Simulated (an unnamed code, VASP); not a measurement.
# Two plane-wave programs on Te3W

```
Te W
1.0
     0.00000    3.57976    3.57976
     3.57976    0.00000    3.57976
     3.57976    3.57976    0.00000
Te W
3 1
Direct
  0.50000 0.50000 0.50000
  0.25000 0.25000 0.25000
  0.75000 0.75000 0.75000
  0.00000 0.00000 0.00000
```

Alike in both runs: task relaxation of cell and atoms; functional PBE; k mesh 12 × 12 × 12; occupations gaussian, width 0.1 eV; no spin polarisation.

|  | VASP | unnamed code |
| --- | --- | --- |
| version | VASP 6.6.1 | unnamed code |
| potentials or method | VASP PAW PBE potentials, release 64 (Te, W_sv) | scalar-relativistic, plane waves, PAW |
| plane-wave cutoff (eV) | 500 | 420 |
| valence electrons in the cell | 32 | 62 |

```csv
,VASP,unnamed code,unnamed code less VASP
"gap on the k mesh at the Fermi level, each at its own relaxed structure (eV)",none,none,-
relaxed volume (Å³/atom),22.84,22.86,+0.016
relaxed length of the cell vector where the two differ most in proportion (Å),5.056,5.057,+0.0012
```

A gap of «none» marks a metal or a gap that the smearing closes. VASP's potentials hold 32 valence electrons a cell and the unnamed code's 62, so a difference there can come from the potentials and not from the codes.

Neither program's run includes spin-orbit coupling.

Run times:

|  | VASP | unnamed code |
| --- | --- | --- |
| wall time | not given | 55 s |
| run on | 1 core | 1 thread |
| processor | Intel Xeon 6975P-C (Granite Rapids) | Arm Neoverse V2 |
| launch command | `mpirun -np 1 vasp_std > vasp.out` | `dft run input.yaml --threads 1 --pin off --max-ram 2560MiB --backend cpu --events-out ev --progress --plain --runs-dir out` |

Each time is that of a single run on a shared host, so it is rough. The unnamed code's time covers its whole relaxation, of 4 steps. The unnamed code was a development build. These times show the scale of the cost.
